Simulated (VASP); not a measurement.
# TiCo in VASP: single point with PBE

Aim: the single point of TiCo with PBE.

Program: VASP 6.6.1. These are calculated values, not measurements. Logs are shortened: lines on timing, memory, paths and dates and some standing lists are left out, and cuts for length are marked.

## 1. The cell of the first run

The cell holds a slab with vacuum, 8 atoms: a = 2.986 Å, b = 2.986 Å, c = 25.451 Å, α = 90.00°, β = 90.00°, γ = 90.00°.

## 2. Single point, PBE, collinear spin, ferromagnetic start

INCAR

```
PREC     = Accurate       # precision mode
ENCUT    = 520            # plane-wave cutoff, eV
EDIFF    = 1E-6           # SCF threshold, eV
ISMEAR   = -1             # smearing method
SIGMA    = 0.05           # smearing width, eV
LREAL    = False          # projectors in reciprocal space
LASPH    = True           # aspherical terms in the spheres
NELM     = 150            # most SCF steps
ALGO     = Normal         # electronic algorithm
ISIF     = 2              # what is computed and relaxed
LWAVE    = False          # write WAVECAR
LCHARG   = False          # write CHGCAR
ISPIN    = 2              # spin polarisation
MAGMOM   = 2 2 2 2 1 1 1 1 # initial moments
LORBIT   = 11             # projections on sites
LMAXMIX  = 4              # l up to which the mixer works
LDIPOL   = True         
IDIPOL   = 3            
DIPOL    = 0.5 0.5 0.499
GGA      = PE             # functional
NBANDS   = 56             # bands
```

KPOINTS

```
Automatic mesh
0
Gamma
  9 9 1
```

POSCAR

```
TiCo
1.0
    2.9861109900      0.0000000000      0.0000000000
    0.0000000000      2.9861109900      0.0000000000
    0.0000000000      0.0000000000     25.4513884650
Co Ti
4 4
Direct
    0.5000000000      0.5000000000      0.2946794046
    0.5000000000      0.5000000000      0.4120054591
    0.5000000000      0.5000000000      0.5289307478
    0.5000000000      0.5000000000      0.6453435657
    0.0000000000      0.0000000000      0.3533424319
    0.0000000000      0.0000000000      0.4706684864
    0.0000000000      0.0000000000      0.5874961267
    0.0000000000      0.0000000000      0.7035030784
```

Potentials or basis: VASP PAW PBE potentials, release 64 (Co, Ti_sv).

The run is started by

```console
> cat potpaw_PBE.64/Co/POTCAR potpaw_PBE.64/Ti_sv/POTCAR > POTCAR
> mpirun -np 1 vasp_std > vasp.out
```

OUTCAR:

```text
PREC = Accurate
   ENCUT = 520
   EDIFF = 1E-6
   ISMEAR = -1
   LREAL = False
   LASPH = True
   NELM = 150
   ISIF = 2
   ISPIN = 2
   LORBIT = 11
   GGA = PE

 ion  position               nearest neighbor table
   1  0.500  0.500  0.295-   5 2.59   5 2.59   5 2.59   5 2.59   2 2.99
   2  0.500  0.500  0.412-   5 2.59   5 2.59   5 2.59   5 2.59   6 2.59   6 2.59   6 2.59   6 2.59
                             3 2.98   1 2.99
   3  0.500  0.500  0.529-   6 2.58   6 2.58   6 2.58   6 2.58   7 2.58   7 2.58   7 2.58   7 2.58
                             4 2.96   2 2.98
   4  0.500  0.500  0.645-   7 2.57   7 2.57   7 2.57   7 2.57   8 2.58   8 2.58   8 2.58   8 2.58
                             3 2.96
   5  0.000  0.000  0.353-   2 2.59   2 2.59   2 2.59   2 2.59   1 2.59   1 2.59   1 2.59   1 2.59

   6  0.000  0.000  0.471-   3 2.58   3 2.58   3 2.58   3 2.58   2 2.59   2 2.59   2 2.59   2 2.59

   7  0.000  0.000  0.587-   4 2.57   4 2.57   4 2.57   4 2.57   3 2.58   3 2.58   3 2.58   3 2.58

   8  0.000  0.000  0.704-   4 2.58   4 2.58   4 2.58   4 2.58

  LATTYP: Found a simple tetragonal cell.
 ALAT       =     2.9861109900
 C/A-ratio  =     8.5232560177

  Lattice vectors:

 A1 = (   2.9861109900,   0.0000000000,   0.0000000000)
 A2 = (   0.0000000000,   2.9861109900,   0.0000000000)
 A3 = (   0.0000000000,   0.0000000000,  25.4513884650)

Analysis of symmetry for initial positions (statically):
=====================================================================
 Subroutine PRICEL returns:
 Original cell was already a primitive cell.

 Routine SETGRP: Setting up the symmetry group for a
 simple tetragonal supercell.

 Subroutine GETGRP returns: Found  8 space group operations
 (whereof  8 operations were pure point group operations)
 out of a pool of 16 trial point group operations.

The static configuration has the point symmetry C_4v.

Analysis of symmetry for dynamics (positions and initial velocities):
=====================================================================
 Subroutine PRICEL returns:
 Original cell was already a primitive cell.

 Routine SETGRP: Setting up the symmetry group for a
 simple tetragonal supercell.

 Subroutine GETGRP returns: Found  8 space group operations
 (whereof  8 operations were pure point group operations)
 out of a pool of 16 trial point group operations.

The dynamic configuration has the point symmetry C_4v.

Analysis of structural, dynamic, and magnetic symmetry:
=====================================================================
 Subroutine PRICEL returns:
 Original cell was already a primitive cell.

 Routine SETGRP: Setting up the symmetry group for a
 simple tetragonal supercell.

 Subroutine GETGRP returns: Found  8 space group operations
 (whereof  8 operations were pure point group operations)
 out of a pool of 16 trial point group operations.

The overall configuration has the point symmetry C_4v.

 Subroutine INISYM returns: Found  8 space group operations
 (whereof  8 operations are pure point group operations),
 and found     1 'primitive' translations

----------------------------------------------------------------------------------------

                                     Primitive cell

  volume of cell :     226.9464

  direct lattice vectors                    reciprocal lattice vectors
     2.986110990  0.000000000  0.000000000     0.334883735  0.000000000  0.000000000
     0.000000000  2.986110990  0.000000000     0.000000000  0.334883735  0.000000000
     0.000000000  0.000000000 25.451388465     0.000000000  0.000000000  0.039290587

  length of vectors
     2.986110990  2.986110990 25.451388465     0.334883735  0.334883735  0.039290587

  position of ions in fractional coordinates (direct lattice)
     0.500000000  0.500000000  0.294679405
     0.500000000  0.500000000  0.412005459
     0.500000000  0.500000000  0.528930748
     0.500000000  0.500000000  0.645343566
     0.000000000  0.000000000  0.353342432
     0.000000000  0.000000000  0.470668486
     0.000000000  0.000000000  0.587496127
     0.000000000  0.000000000  0.703503078

  ion indices of the primitive-cell ions
   primitive index   ion index
                 1           1
                 2           2
                 3           3
                 4           4
                 5           5
                 6           6
                 7           7
                 8           8

----------------------------------------------------------------------------------------

 KPOINTS: Automatic mesh

Automatic generation of k-mesh.
 Grid dimensions read from file:
 generate k-points for:    9    9    1

[... 27 lines left out ...]
  0.333333  0.111111  0.000000      8.000000
  0.444444  0.111111  0.000000      8.000000
  0.222222  0.222222  0.000000      4.000000
  0.333333  0.222222  0.000000      8.000000
  0.444444  0.222222  0.000000      8.000000
  0.333333  0.333333  0.000000      4.000000
  0.444444  0.333333  0.000000      8.000000
  0.444444  0.444444  0.000000      4.000000
   k-points           NKPTS =     15   k-points in BZ     NKDIM =     15   number of bands    NBANDS=     56
   number of dos      NEDOS =    301   number of ions     NIONS =      8
   total plane-waves  NPLWV = 110592
   dimension x,y,z NGX =    24 NGY =   24 NGZ =  192
   dimension x,y,z NGXF=    48 NGYF=   48 NGZF=  384
   ions per type =               4   4
   NGX,Y,Z   is equivalent  to a cutoff of  13.36, 13.36, 12.54 a.u.
   NGXF,Y,Z  is equivalent  to a cutoff of  26.72, 26.72, 25.08 a.u.
 SYSTEM =  unknown system
   PREC   = accura    normal or accurate (medium, high low for compatibility)
   ISTART =      0    job   : 0-new  1-cont  2-samecut
   ICHARG =      2    charge: 1-file 2-atom 10-const
   ISPIN  =      2    spin polarized calculation?
   LNONCOLLINEAR =      F non collinear calculations
   LSORBIT =      F    spin-orbit coupling
   LASPH  =      T    aspherical Exc in radial PAW
   ENCUT  =  520.0 eV  38.22 Ry    6.18 a.u.   5.55  5.55 47.32*2*pi/ulx,y,z
   NELM   =    150;   NELMIN=  2; NELMDL= -5     # of ELM steps
   EDIFF  = 0.1E-05   stopping-criterion for ELM
   LREAL  =      F    real-space projection
   EDIFFG = 0.1E-04   stopping-criterion for IOM
   NSW    =      0    number of steps for IOM
   IBRION =     -1    ionic relax: 0-MD 1-quasi-New 2-CG
   NFREE  =      0    steps in history (QN), initial steepest desc. (CG)
   ISIF   =      2    stress and relaxation
   ISYM   =      2    0-nonsym 1-usesym 2-fastsym
   POTIM  = 0.5000    time-step for ionic-motion
   TEBEG  =    0.0;   TEEND  =   0.0 temperature during run
   PSTRESS=    0.0 pullay stress
   NELECT =      84.0000    total number of electrons
   NUPDOWN=      -1.0000    fix difference up-down
   EMIN   =  10.00;   EMAX   =-10.00  energy-range for DOS
   EFERMI =   0.00;   METHOD = LEGACY
   ISMEAR =    -1;   SIGMA  =   0.05  broadening in eV -4-tet -1-fermi 0-gaus
   EFERMI_NEDOS =   21; number of points for ismear=-14 and -15
   IALGO  =     38    algorithm
   IMIX   =      4    mixing-type and parameters
     AMIX     =   0.40;   BMIX     =  1.00
     AMIX_MAG =   1.60;   BMIX_MAG =  1.00
  volume/ion in A,a.u.               =      28.37       191.44
  Fermi-wavevector in a.u.,A,eV,Ry     =   1.175421  2.221224 18.798009  1.381615
  Thomas-Fermi vector in A             =   2.311802
   LORBIT       =     11    0 simple, 1 ext, 2 COOP (PROOUT), +10 PAW based schemes
   GGA     = PE    functional components
   LHFCALC =     F    Hartree Fock is set to
   AEXX    =    0.0000 exact exchange contribution
   IVDW    =     0    specifies the selected vdW correction
   LEPSILON=     F    determine dielectric tensor
   LRPA    =     F    only Hartree local field effects (RPA)
 spin polarized calculation
  energy-cutoff  :      520.00
  volume of cell :      226.95
 maximum number of plane-waves:      6150
 NGX is ok and might be reduce to    24

 number of electron      83.9999952 magnetization      10.0280149

 dipolmoment           0.000000      0.000000      0.042739 electrons x Angstroem

 number of electron      83.9999957 magnetization       4.1226767

 dipolmoment           0.000000      0.000000     -0.014928 electrons x Angstroem

 Free energy of the ion-electron system (eV)
  ---------------------------------------------------
  ext. energy  EPLUGINS =         0.00000000
  ---------------------------------------------------
  free energy    TOTEN  =       -59.81254981 eV

  energy without entropy =      -59.75227260  energy(sigma->0) =      -59.78241121

 E-fermi :   2.6696     XC(G=0):  -6.7546

 val. band max:        2.6690519851   @ k =   0.1111   0.0000   0.0000
 cond. band min:       2.6771380874   @ k =   0.3333   0.0000   0.0000
 fundamental gap:      0.0080861022
 Fermi energy:         2.6696264831

 spin component 1

 k-point     1 :       0.0000    0.0000    0.0000
  band No.  band energies     occupation
      1     -54.8660      1.00000
      2     -54.4896      1.00000
      3     -54.4538      1.00000
      4     -54.2649      1.00000
      5     -31.2570      1.00000
      6     -30.9128      1.00000
[... 844 lines left out ...]
     53       4.8393      0.00000
     54       5.2376      0.00000
 Fermi energy:         2.6696264831

 spin component 2

 k-point     1 :       0.0000    0.0000    0.0000
  band No.  band energies     occupation
      1     -54.5489      1.00000
      2     -54.5190      1.00000
      3     -54.5142      1.00000
      4     -54.2125      1.00000
      5     -30.9129      1.00000
      6     -30.7925      1.00000
[... 844 lines left out ...]
     53       4.9086      0.00000
     54       5.4712      0.00000
 [bands above 54 left out]

------------------------ aborting loop because EDIFF is reached ----------------------------------------

 vacuum level on the upper side and lower side of the slab       (xc-potential included)        -0.223         0.088

  FORCE on cell =-STRESS in cart. coord.  units (eV):
  Direction    XX          YY          ZZ          XY          YZ          ZX
  --------------------------------------------------------------------------------------
  -------------------------------------------------------------------------------------
  Total       -4.2011717     -4.2011717     -1.9118649      0.0000000      0.0000000      0.0000000
  in kB      -29.6590775    -29.6590775    -13.4972226      0.0000000      0.0000000      0.0000000
  external PRESSURE =     -24.2717925 kB  Pullay stress =       0.0000000 kB

 VOLUME and BASIS-vectors are now :
 -----------------------------------------------------------------------------
  energy-cutoff  :      520.00
  volume of cell :      226.95
      direct lattice vectors                 reciprocal lattice vectors
     2.986110990  0.000000000  0.000000000     0.334883735  0.000000000  0.000000000
     0.000000000  2.986110990  0.000000000     0.000000000  0.334883735  0.000000000
     0.000000000  0.000000000 25.451388465     0.000000000  0.000000000  0.039290587

 POSITION                                       TOTAL-FORCE (eV/Angst)
 -----------------------------------------------------------------------------------
      1.49306      1.49306      7.50000         0.000000     -0.000000      1.337777
      1.49306      1.49306     10.48611         0.000000      0.000000      0.292623
      1.49306      1.49306     13.46202         0.000000      0.000000     -0.023594
      1.49306      1.49306     16.42489         0.000000      0.000000      0.041863
      0.00000      0.00000      8.99306         0.000000      0.000000     -1.562887
      0.00000      0.00000     11.97917         0.000000      0.000000     -0.039924
      0.00000      0.00000     14.95259         0.000000      0.000000      0.001991
      0.00000      0.00000     17.90513        -0.000000      0.000000     -0.047848
 -----------------------------------------------------------------------------------
    total drift:                                0.000000      0.000000      0.000603

  FREE ENERGIE OF THE ION-ELECTRON SYSTEM (eV)
  ---------------------------------------------------
  free  energy   TOTEN  =       -59.8125498118 eV

  energy  without entropy=      -59.7522726029  energy(sigma->0) =      -59.78241121

 vacuum level on the upper side and lower side of the slab         6.542         6.872

 total charge

# of ion       s       p       d       tot
------------------------------------------
    1        0.466   0.226   7.304   7.997
    2        0.527   0.451   7.315   8.292
    3        0.524   0.466   7.306   8.297
    4        0.530   0.463   7.302   8.295
    5        2.243   6.169   1.853  10.265
    6        2.248   6.182   1.856  10.286
    7        2.249   6.183   1.863  10.294
    8        2.228   6.084   1.882  10.194
--------------------------------------------------
tot         11.014  26.224  36.680  73.919

 magnetization (x)

# of ion       s       p       d       tot
------------------------------------------
    1        0.023  -0.018   1.108   1.114
    2        0.027  -0.014   0.853   0.866
    3        0.024  -0.002   0.783   0.804
    4        0.027  -0.006   0.930   0.951
    5       -0.008  -0.019  -0.262  -0.289
    6       -0.003  -0.013  -0.062  -0.078
    7       -0.003  -0.015  -0.068  -0.085
    8        0.011   0.017   0.653   0.681
--------------------------------------------------
tot          0.098  -0.069   3.934   3.963
```

It took 39 min on 1 thread of AMD EPYC (Zen 3), shared host; peak memory 0.53 GiB.

What came out:

* Free energy: -59.8125 eV
* Largest force: 1.563 eV/Å
* Net moment: 4.12 μB per cell
* Site moments: Co +1.11, +0.87, +0.80, +0.95; Ti -0.29, -0.08, -0.09, +0.68 μB
* Valence electrons inside the program's atomic spheres: Co 8.00, 8.29, 8.30 (each value once); Ti 10.27, 10.29, 10.19 (each value once)

Forces in eV/Å, atoms in the order of the input:
```
Co   0.000  0.000  1.338
Co   0.000  0.000  0.293
Co   0.000  0.000 -0.024
Co   0.000  0.000  0.042
Ti   0.000  0.000 -1.563
Ti   0.000  0.000 -0.040
Ti   0.000  0.000  0.002
Ti   0.000  0.000 -0.048
```

Levels at points of the mesh, in eV from the Fermi level:
Spin up:
```csv
k point,band 40,band 41,band 42,band 43,band 44,band 45,band 46,band 47,band 48,band 49
"(0.00, 0.00, 0.00)",-1.23,-0.90,-0.87,-0.60,-0.32,0.05,0.19,0.47,0.48,0.55
```
Spin down:
| k point | band 38 | band 39 | band 40 | band 41 | band 42 | band 43 |
| --- | --- | --- | --- | --- | --- | --- |
| (0.00, 0.00, 0.00) | -0.57 | -0.57 | -0.48 | -0.10 | 0.14 | 0.15 |
